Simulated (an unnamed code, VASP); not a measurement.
**Two plane-wave programs on Rb**

```
Rb
1.0
     7.97995    0.00000    0.00000
    -3.98997    6.91084    0.00000
     0.00000    0.00000    4.76939
Rb
3
Cartesian
  3.9900 6.9108 0.0000
  0.0000 4.6072 2.3847
  3.9900 2.3036 2.3847
```

Alike in both runs: task single point; functional LDA; k mesh 6 × 6 × 8; occupations fermi-dirac, width 0.1 eV; no spin polarisation.

|  | VASP | unnamed code |
| --- | --- | --- |
| version | VASP 6.6.1 | unnamed code |
| potentials or method | VASP PAW LDA potentials, release 64 (Rb_sv), cutoff 520 eV | plane waves (420 eV) with PAW, scalar-relativistic |
| valence electrons in the cell | 27 | 27 |

|  | VASP | unnamed code | unnamed code less VASP |
| --- | --- | --- | --- |
| pressure (GPa) | -0.3 | -0.3 | 0.00 |

LDA's correlation is that of Perdew and Zunger in VASP and of Perdew and Wang (1992) in the unnamed code.
